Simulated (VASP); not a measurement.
# AlP (F-43m) in VASP: notebook

Runs on AlP. Level: r2SCAN. Tasks: relaxation of cell and atoms.

All numbers are computed with VASP 6.6.1; they aren't measurements. Logs are shortened: lines on timing, memory, paths and dates and some standing lists are left out, and cuts for length are marked.

**1. The cell of the first run**

The structure is cubic, space group F-43m (No. 216). Conventional cell: a = 5.478 Å, b = 5.478 Å, c = 5.478 Å, α = 90.00°, β = 90.00°, γ = 90.00°. Within 3.1 Å of Al (site symmetry -43m) lie 4 P at 2.37 Å. Within 3.1 Å of P (site symmetry -43m) lie 4 Al at 2.37 Å.

**2. Relaxation of cell and atoms, r2SCAN, target pressure -2 GPa, at which the enthalpy is minimised**

POSCAR

```
AlP
1.0
    2.7392243740      2.7392243740      0.0000000000
   -2.7392243740      2.7392243740      0.0000000000
    0.0000000000      2.7392243740      2.7392243740
Al P
1 1
Direct
    0.0000000000      0.0000000000      0.0000000000
    0.7500000000      0.2500000000      0.5000000000
```

INCAR.step1

```
ALGO = Normal ; EDIFF = 1E-5
EDIFFG = -0.005 ; ENCUT = 550
GGA = PE ; GGA_COMPAT = False
IBRION = 2 ; ISIF = 3
ISMEAR = 0 ; LASPH = True
LCHARG = False ; LREAL = False
LWAVE = True ; NELM = 120
NELMIN = 4 ; NSW = 100
PREC = Accurate ; SIGMA = 0.01
```

INCAR.step2

```
ALGO = Normal ; EDIFF = 1E-7
EDIFFG = -0.002 ; ENCUT = 550
GGA_COMPAT = False ; IBRION = 2
ISIF = 3 ; ISMEAR = 0
ISTART = 1 ; LASPH = True
LCHARG = False ; LMIXTAU = True
LREAL = False ; LWAVE = False
METAGGA = R2SCAN ; NELM = 120
NELMIN = 4 ; NSW = 100
PREC = Accurate ; PSTRESS = -20.0
SIGMA = 0.01
```

KPOINTS

```
k-points
0
Gamma
  8 8 8
```

Potentials or basis: VASP PAW PBE potentials, release 64 (Al, P).

On the command line:

```console
$ cat potpaw_PBE.64/Al/POTCAR potpaw_PBE.64/P/POTCAR > POTCAR
$ cp INCAR.step1 INCAR
$ mpirun -np 1 vasp_std > vasp.out
$ cp INCAR.step2 INCAR
$ mpirun -np 1 vasp_std > vasp.out
```

OUTCAR:

```text
EDIFF = 1E-7
   EDIFFG = -0.002
   ENCUT = 550
   IBRION = 2
   ISIF = 3
   ISMEAR = 0
   ISTART = 1
   LASPH = True
   LREAL = False
   METAGGA = R2SCAN
   NELM = 120
   NELMIN = 4
   NSW = 100
   PREC = Accurate
   PSTRESS = -20.0

 ion  position               nearest neighbor table
   1  0.000  0.000  0.000-   2 2.37   2 2.37   2 2.37   2 2.37
   2  0.750  0.250  0.500-   1 2.37   1 2.37   1 2.37   1 2.37

  LATTYP: Found a face centered cubic cell.
 ALAT       =     5.4784487480

  Lattice vectors:

 A1 = (   0.0000000000,   2.7392243740,   2.7392243740)
 A2 = (   2.7392243740,   0.0000000000,   2.7392243740)
 A3 = (   2.7392243740,   2.7392243740,   0.0000000000)

Analysis of symmetry for initial positions (statically):
=====================================================================
 Subroutine PRICEL returns:
 Original cell was already a primitive cell.

 Routine SETGRP: Setting up the symmetry group for a
 face centered cubic supercell.

 Subroutine GETGRP returns: Found 24 space group operations
 (whereof 24 operations were pure point group operations)
 out of a pool of 48 trial point group operations.

The static configuration has the point symmetry T_d .

Analysis of symmetry for dynamics (positions and initial velocities):
=====================================================================
 Subroutine PRICEL returns:
 Original cell was already a primitive cell.

 Routine SETGRP: Setting up the symmetry group for a
 face centered cubic supercell.

 Subroutine GETGRP returns: Found 24 space group operations
 (whereof 24 operations were pure point group operations)
 out of a pool of 48 trial point group operations.

The dynamic configuration has the point symmetry T_d .

 Subroutine INISYM returns: Found 24 space group operations
 (whereof 24 operations are pure point group operations),
 and found     1 'primitive' translations

----------------------------------------------------------------------------------------

                                     Primitive cell

  volume of cell :      41.1067

  direct lattice vectors                    reciprocal lattice vectors
     2.739224374  2.739224374  0.000000000     0.182533423  0.182533423 -0.182533423
    -2.739224374  2.739224374  0.000000000    -0.182533423  0.182533423 -0.182533423
     0.000000000  2.739224374  2.739224374     0.000000000  0.000000000  0.365066845

  length of vectors
     3.873848260  3.873848260  3.873848260     0.316157162  0.316157162  0.365066845

  position of ions in fractional coordinates (direct lattice)
     0.000000000  0.000000000  0.000000000
     0.750000000  0.250000000  0.500000000

  ion indices of the primitive-cell ions
   primitive index   ion index
                 1           1
                 2           2

----------------------------------------------------------------------------------------

 KPOINTS: k-points

Automatic generation of k-mesh.
 Grid dimensions read from file:
 generate k-points for:    8    8    8

 Generating k-lattice:

  Cartesian coordinates                     Fractional coordinates (reciprocal lattice)
     0.022816678  0.022816678 -0.022816678     0.125000000  0.000000000  0.000000000
    -0.022816678  0.022816678 -0.022816678     0.000000000  0.125000000  0.000000000
     0.000000000  0.000000000  0.045633356     0.000000000  0.000000000  0.125000000

  Length of vectors
     0.039519645  0.039519645  0.045633356

  Shift w.r.t. Gamma in fractional coordinates (k-lattice)
     0.000000000  0.000000000  0.000000000

 Subroutine IBZKPT returns following result:
 ===========================================

 Found     29 irreducible k-points:

 Following reciprocal coordinates:
            Coordinates               Weight
  0.000000  0.000000  0.000000      1.000000
  0.125000  0.000000  0.000000      8.000000
  0.250000  0.000000  0.000000      8.000000
  0.375000  0.000000  0.000000      8.000000
  0.500000  0.000000  0.000000      4.000000
  0.125000  0.125000  0.000000     12.000000
[... 16 lines left out ...]
  0.375000  0.250000  0.125000     48.000000
  0.500000  0.250000  0.125000     24.000000
 [... further k-points ...]
   k-points           NKPTS =     29   k-points in BZ     NKDIM =     29   number of bands    NBANDS=      8
   number of dos      NEDOS =    301   number of ions     NIONS =      2
   total plane-waves  NPLWV =  27000
   dimension x,y,z NGX =    30 NGY =   30 NGZ =   30
   dimension x,y,z NGXF=    60 NGYF=   60 NGZF=   60
   ions per type =               1   1
   NGX,Y,Z   is equivalent  to a cutoff of  12.87, 12.87, 12.87 a.u.
   NGXF,Y,Z  is equivalent  to a cutoff of  25.75, 25.75, 25.75 a.u.
 SYSTEM =  unknown system
   PREC   = accura    normal or accurate (medium, high low for compatibility)
   ISTART =      1    job   : 0-new  1-cont  2-samecut
   ICHARG =      0    charge: 1-file 2-atom 10-const
   ISPIN  =      1    spin polarized calculation?
   LNONCOLLINEAR =      F non collinear calculations
   LSORBIT =      F    spin-orbit coupling
   LASPH  =      T    aspherical Exc in radial PAW
   ENCUT  =  550.0 eV  40.42 Ry    6.36 a.u.   7.41  7.41  7.41*2*pi/ulx,y,z
   NELM   =    120;   NELMIN=  4; NELMDL=  0     # of ELM steps
   EDIFF  = 0.1E-06   stopping-criterion for ELM
   LREAL  =      F    real-space projection
   EDIFFG = -.2E-02   stopping-criterion for IOM
   NSW    =    100    number of steps for IOM
   IBRION =      2    ionic relax: 0-MD 1-quasi-New 2-CG
   NFREE  =      1    steps in history (QN), initial steepest desc. (CG)
   ISIF   =      3    stress and relaxation
   ISYM   =      2    0-nonsym 1-usesym 2-fastsym
   POTIM  = 0.5000    time-step for ionic-motion
   TEBEG  =    0.0;   TEEND  =   0.0 temperature during run
   PSTRESS=  -20.0 pullay stress
   NELECT =       8.0000    total number of electrons
   NUPDOWN=      -1.0000    fix difference up-down
   EMIN   =  10.00;   EMAX   =-10.00  energy-range for DOS
   EFERMI =   0.00;   METHOD = LEGACY
   ISMEAR =     0;   SIGMA  =   0.01  broadening in eV -4-tet -1-fermi 0-gaus
   EFERMI_NEDOS =   21; number of points for ismear=-14 and -15
   IALGO  =     38    algorithm
   IMIX   =      4    mixing-type and parameters
     AMIX     =   0.40;   BMIX     =  1.00
     AMIX_MAG =   1.60;   BMIX_MAG =  1.00
  volume/ion in A,a.u.               =      20.55       138.70
  Fermi-wavevector in a.u.,A,eV,Ry     =   0.948711  1.792804 12.245956  0.900052
  Thomas-Fermi vector in A             =   2.076925
   LORBIT       =      0    0 simple, 1 ext, 2 COOP (PROOUT), +10 PAW based schemes
   METAGGA = R2SCAN    functional components
   LHFCALC =     F    Hartree Fock is set to
   AEXX    =    0.0000 exact exchange contribution
   IVDW    =     0    specifies the selected vdW correction
   LEPSILON=     F    determine dielectric tensor
   LRPA    =     F    only Hartree local field effects (RPA)
 conjugate gradient relaxation of ions
 non-spin polarized calculation
 Gauss-broadening in eV      SIGMA  =   0.01
  energy-cutoff  :      550.00
  volume of cell :       41.11
 maximum number of plane-waves:      1243
 NGX is ok and might be reduce to    30

--------------------------------------- Ionic step        1  -------------------------------------------

 number of electron       7.9999999 magnetization

 Free energy of the ion-electron system (eV)
  ---------------------------------------------------
  ext. energy  EPLUGINS =         0.00000000
  ---------------------------------------------------
  free energy    TOTEN  =       -17.20950516 eV

  energy without entropy =      -17.20950516  energy(sigma->0) =      -17.20950516

------------------------ aborting loop because EDIFF is reached ----------------------------------------

  FORCE on cell =-STRESS in cart. coord.  units (eV):
  Direction    XX          YY          ZZ          XY          YZ          ZX
  --------------------------------------------------------------------------------------
  -------------------------------------------------------------------------------------
  Total       -0.0727699     -0.0727699     -0.0727699      0.0000000     -0.0000000     -0.0000000
  in kB       -2.8362840     -2.8362840     -2.8362840      0.0000000     -0.0000000     -0.0000000
  external PRESSURE =      17.1637160 kB  Pullay stress =     -20.0000000 kB

 VOLUME and BASIS-vectors are now :
 -----------------------------------------------------------------------------
  energy-cutoff  :      550.00
  volume of cell :       41.11
      direct lattice vectors                 reciprocal lattice vectors
     2.739224374  2.739224374  0.000000000     0.182533423  0.182533423 -0.182533423
    -2.739224374  2.739224374  0.000000000    -0.182533423  0.182533423 -0.182533423
     0.000000000  2.739224374  2.739224374     0.000000000  0.000000000  0.365066845
[... 84 lines left out ...]
  FREE ENERGIE OF THE ION-ELECTRON SYSTEM (eV)
  ---------------------------------------------------
  free  energy   TOTEN  =       -17.2036452251 eV

  energy  without entropy=      -17.2036452251  energy(sigma->0) =      -17.20364523

  enthalpy is  TOTEN    =       -17.7268408923 eV   P V=       -0.5231956673

--------------------------------------- Ionic step        4  -------------------------------------------

 number of electron       8.0000000 magnetization

 Free energy of the ion-electron system (eV)
  ---------------------------------------------------
  ext. energy  EPLUGINS =         0.00000000
  ---------------------------------------------------
  free energy    TOTEN  =       -17.20344220 eV

  energy without entropy =      -17.20344220  energy(sigma->0) =      -17.20344220

 E-fermi :   4.1967     XC(G=0):  -9.5129

 val. band max:        4.1369063514   @ k =   0.0000   0.0000   0.0000
 cond. band min:       6.1005148902   @ k =   0.5000   0.5000   0.0000
 fundamental gap:      1.9636085388
 Fermi energy:         4.1967412196

 k-point     1 :       0.0000    0.0000    0.0000
  band No.  band energies     occupation
      1      -7.6791      2.00000
      2       4.1369      2.00000
      3       4.1369      2.00000
      4       4.1369      2.00000
      5       7.8656      0.00000
      6       9.0676      0.00000
      7       9.0676      0.00000
      8       9.0676      0.00000

 k-point     2 :       0.1250    0.0000    0.0000
  band No.  band energies     occupation
      1      -7.5052      2.00000
      2       2.9341      2.00000
      3       3.9889      2.00000
      4       3.9889      2.00000
      5       8.2518      0.00000
      6       9.3565      0.00000
      7       9.3565      0.00000
      8       9.6236      0.00000
[... 221 lines left out ...]
 k-point    23 :       0.3750    0.2500    0.1250
  band No.  band energies     occupation
      1      -6.0146      2.00000
      2      -0.4878      2.00000
      3       1.6920      2.00000
      4       2.8443      2.00000
      5       8.4751      0.00000
      6       9.3462      0.00000
      7      10.6103      0.00000
      8      11.6973      0.00000

 k-point    24 :       0.5000    0.2500    0.1250
  band No.  band energies     occupation
      1      -5.6961      2.00000
      2      -1.0434      2.00000
      3       1.5564      2.00000
      4       2.6570      2.00000
      5       8.4691      0.00000
      6       9.0820      0.00000
      7      11.4692      0.00000
      8      12.3089      0.00000

 [... further k-points ...]
[... 5 lines left out ...]
  --------------------------------------------------------------------------------------
  -------------------------------------------------------------------------------------
  Total       -0.5249145     -0.5249145     -0.5249145     -0.0000000     -0.0000000      0.0000000
  in kB      -20.0579425    -20.0579425    -20.0579425     -0.0000000     -0.0000000      0.0000000
  external PRESSURE =      -0.0579425 kB  Pullay stress =     -20.0000000 kB

 VOLUME and BASIS-vectors are now :
 -----------------------------------------------------------------------------
  energy-cutoff  :      550.00
  volume of cell :       41.93
      direct lattice vectors                 reciprocal lattice vectors
     2.757365078  2.757365078 -0.000000000     0.181332535  0.181332535 -0.181332535
    -2.757365078  2.757365078 -0.000000000    -0.181332535  0.181332535 -0.181332535
     0.000000000  2.757365078  2.757365078     0.000000000  0.000000000  0.362665070

 POSITION                                       TOTAL-FORCE (eV/Angst)
 -----------------------------------------------------------------------------------
      0.00000      5.51473     -0.00000         0.000000     -0.000000      0.000000
      1.37868      4.13605      1.37868        -0.000000      0.000000      0.000000
 -----------------------------------------------------------------------------------
    total drift:                                0.000000      0.000000     -0.000000

  FREE ENERGIE OF THE ION-ELECTRON SYSTEM (eV)
  ---------------------------------------------------
  free  energy   TOTEN  =       -17.2034421966 eV

  energy  without entropy=      -17.2034421966  energy(sigma->0) =      -17.20344220

  enthalpy is  TOTEN    =       -17.7268403929 eV   P V=       -0.5233981963

 reached required accuracy - stopping structural energy minimisation
```

It took 2.6 min on 1 thread of Intel Xeon 6975P-C (Granite Rapids), shared host; peak memory 0.17 GiB.

What came out:

| Property | Result |
| --- | --- |
| Free energy | -17.2034 eV |
| Relaxed volume | 20.96 Å³/atom |
| Relaxed cell | a = 3.900 Å, b = 3.900 Å, c = 3.900 Å, α = 60.00°, β = 60.00°, γ = 90.00° |
| Space group after relaxing (to 0.1 Å) | F-43m (No. 216) |
| Energy change on relaxing (the run minimises the enthalpy) | +3.0 meV/atom |
| Ionic steps | 4 |
| Pressure after relaxing | -2.0 GPa |
| Band gap on the k mesh | 1.96 eV (least direct gap 3.73 eV) |

Step by step:
```
step  energy change (eV)  largest force (eV/Å)  pressure (GPa)  volume (Å³)
   1              0.0000                0.0000           -0.28        41.11
   2              0.0139                0.0000           -2.97        42.43
   3              0.0059                0.0000           -1.97        41.91
   4              0.0061                0.0000           -2.01        41.93
```

Final structure:
```
Al P
1.0
     2.75737    2.75737    0.00000
    -2.75737    2.75737    0.00000
     0.00000    2.75737    2.75737
Al P
1 1
Direct
  0.00000 0.00000 0.00000
  0.75000 0.25000 0.50000
```

Caveat: the cell is relaxed towards a set pressure, so the run minimises the enthalpy, not the energy; the PAW data sets were made with another functional, which shifts forces and pressure a little. Zero-point motion and thermal expansion aren't in these numbers.

**3. Relaxation of cell and atoms, r2SCAN, target pressure 2 GPa, at which the enthalpy is minimised**

POSCAR is that of step 2.

INCAR.step1

```
ALGO = Normal
EDIFF = 1E-5
EDIFFG = -0.005
ENCUT = 550
GGA = PE
GGA_COMPAT = False
IBRION = 2
ISIF = 3
ISMEAR = 0
LASPH = True
LCHARG = False
LREAL = False
LWAVE = True
NELM = 120
NELMIN = 4
NSW = 100
PREC = Accurate
SIGMA = 0.01
```

INCAR.step2

```
ALGO = Normal
EDIFF = 1E-7
EDIFFG = -0.002
ENCUT = 550
GGA_COMPAT = False
IBRION = 2
ISIF = 3
ISMEAR = 0
ISTART = 1
LASPH = True
LCHARG = False
LMIXTAU = True
LREAL = False
LWAVE = False
METAGGA = R2SCAN
NELM = 120
NELMIN = 4
NSW = 100
PREC = Accurate
PSTRESS = 20.0
SIGMA = 0.01
```

KPOINTS is that of step 2.

Potentials or basis: VASP PAW PBE potentials, release 64 (Al, P).

On the command line:

```console
$ cat potpaw_PBE.64/Al/POTCAR potpaw_PBE.64/P/POTCAR > POTCAR
$ cp INCAR.step1 INCAR
$ mpirun -np 1 vasp_std > vasp.out
$ cp INCAR.step2 INCAR
$ mpirun -np 1 vasp_std > vasp.out
```

Wall time 5.7 min (1 thread of Intel Xeon 6975P-C (Granite Rapids), shared host); peak memory 0.17 GiB.

It converged, with:

```yaml
Free_energy: -17.2046 eV
Relaxed_volume: 20.06 Å³/atom
Relaxed_cell: a = 3.843 Å, b = 3.843 Å, c = 3.843 Å, α = 60.00°, β = 60.00°, γ = 90.00°
Space_group_after_relaxing_to_0.1_Å: F-43m (No. 216)
Energy_change_on_relaxing_the_run_minimises_the_enthalpy: +2.5 meV/atom
Ionic_steps: 15
Pressure_after_relaxing: 2.0 GPa
Band_gap_on_the_k_mesh: 1.88 eV (least direct gap 4.09 eV)
```

Step by step:
```tsv
step	energy change (eV)	largest force (eV/Å)	pressure (GPa)	volume (Å³)
1	0.0000	0.0000	-0.28	41.11
2	0.0183	0.0000	3.89	39.39
3	0.0051	0.0000	2.02	40.11
4	0.0049	0.0000	1.97	40.13
5	0.0049	0.0000	1.97	40.13
6	0.0049	0.0000	1.97	40.13
7	0.0049	0.0000	1.97	40.13
8	0.0049	0.0000	1.97	40.13
9	0.0049	0.0000	1.97	40.13
10	0.0049	0.0000	1.97	40.13
11	0.0049	0.0000	1.98	40.13
12	0.0049	0.0000	1.98	40.13
13	0.0049	0.0000	1.98	40.13
14	0.0049	0.0000	1.98	40.13
15	0.0049	0.0000	1.99	40.13
```

Final structure:
```yaml
crystal:
  lattice:
    - [2.71725, 2.71725, 0.00000]
    - [-2.71725, 2.71725, 0.00000]
    - [0.00000, 2.71725, 2.71725]
  atoms:
    - { symbol: Al, position: [0.00000, 0.00000, 0.00000] }
    - { symbol: P, position: [0.75000, 0.25000, 0.50000] }
```

Levels at points of the mesh, in eV from the valence-band top:
| k point | band 2 | band 3 | band 4 | band 5 | band 6 | band 7 |
| --- | --- | --- | --- | --- | --- | --- |
| (0.00, 0.00, 0.00) | 0.00 | 0.00 | 0.00 | 4.13 | 5.00 | 5.00 |
| (0.50, 0.00, 0.00) | -5.74 | -0.80 | -0.80 | 3.38 | 5.23 | 5.23 |
| (0.50, 0.50, 0.00) | -5.48 | -2.21 | -2.21 | 1.88 | 2.84 | 12.12 |

Caveat: the cell is relaxed towards a set pressure, so the run minimises the enthalpy, not the energy; the PAW data sets were made with another functional, which shifts forces and pressure a little. A k mesh can miss the band edges.
